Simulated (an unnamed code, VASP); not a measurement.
**Ti in VASP and in the unnamed code**

```
Ti
1.0
     2.80974    0.00000    0.00000
    -1.40487    2.43330    0.00000
     0.00000    0.00000    4.89217
Ti
2
Direct
  0.33333 0.66667 0.25000
  0.66667 0.33333 0.75000
```

Alike in both runs: task single point; functional PBEsol; k mesh 24 × 24 × 14; occupations gaussian, width 0.15 eV; no spin polarisation.

```csv
,VASP,unnamed code
version,VASP 6.6.1,unnamed code
potentials or method,"VASP PAW PBE potentials, release 64 (Ti_sv)","scalar-relativistic, plane waves, PAW"
plane-wave cutoff (eV),520,420
valence electrons in the cell,24,24
```

```tsv
	VASP	unnamed code	unnamed code less VASP
gap on the k mesh at the Fermi level (eV)	none	none	-
pressure (GPa)	-0.3	0.0	+0.33
traceless stress, the component that is largest in VASP (GPa)	-6.51	-6.57	-0.060
```

VASP's potentials were made for PBE, not for PBEsol. A gap of «none» marks a metal or a gap that the smearing closes.

Time and hardware:

|  | VASP | unnamed code |
| --- | --- | --- |
| wall time | not given | 8 s |
| run on | 1 core | 1 thread |
| processor | Intel Xeon Platinum 8375C (Ice Lake) | Intel Xeon 6975P-C (Granite Rapids) |
| launch command | `mpirun -np 1 vasp_std > vasp.out` | `dft run input.yaml --threads 1 --pin off --max-ram 2560MiB --backend cpu --events-out ev --progress --plain --runs-dir out` |

Each time is that of a single run on a shared host, so it is rough. A run may also have computed things that aren't shown. The unnamed code was a development build. These times show the scale of the cost.
